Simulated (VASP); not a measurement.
The system is Sn.

```
Sn
1.0
    -1.90312    1.90312    1.90312
     1.90312   -1.90312    1.90312
     1.90312    1.90312   -1.90312
Sn
1
Direct
  0.00000 0.00000 0.00000
```

This isn't the form of Sn at room conditions, which is tetragonal (white tin).

Base run:

* Program: VASP 6.6.1
* Functional: PBEsol
* Potentials or basis: VASP PAW PBE potentials, release 64 (Sn_d)
* Cutoff: 520 eV
* k mesh: 15 × 15 × 15
* Occupations: fermi-dirac, width 0.03 eV
* Spin: no spin polarisation

Its results: band gap on the k mesh zero (bands 7 and 8 overlap by 10.24 eV); pressure -2.8 GPa.

The run is repeated on the same cell with these changes: functional from PBEsol to r2SCAN. What comes out?

Band gap on the k mesh zero (bands 7 and 8 overlap by 10.86 eV); pressure -1.3 GPa.

Caveats: the PAW data sets were made with another functional, which shifts forces and pressure a little; spin-orbit coupling is left out, which moves the levels of the heavy elements.

Of two timed runs behind this, the shorter took 68 s of wall time and the longer 4.8 min, on one MPI rank of AMD EPYC 7R43 (Zen 3). Launch command: `mpirun -np 1 vasp_std > vasp.out`. The hosts were shared with other jobs.
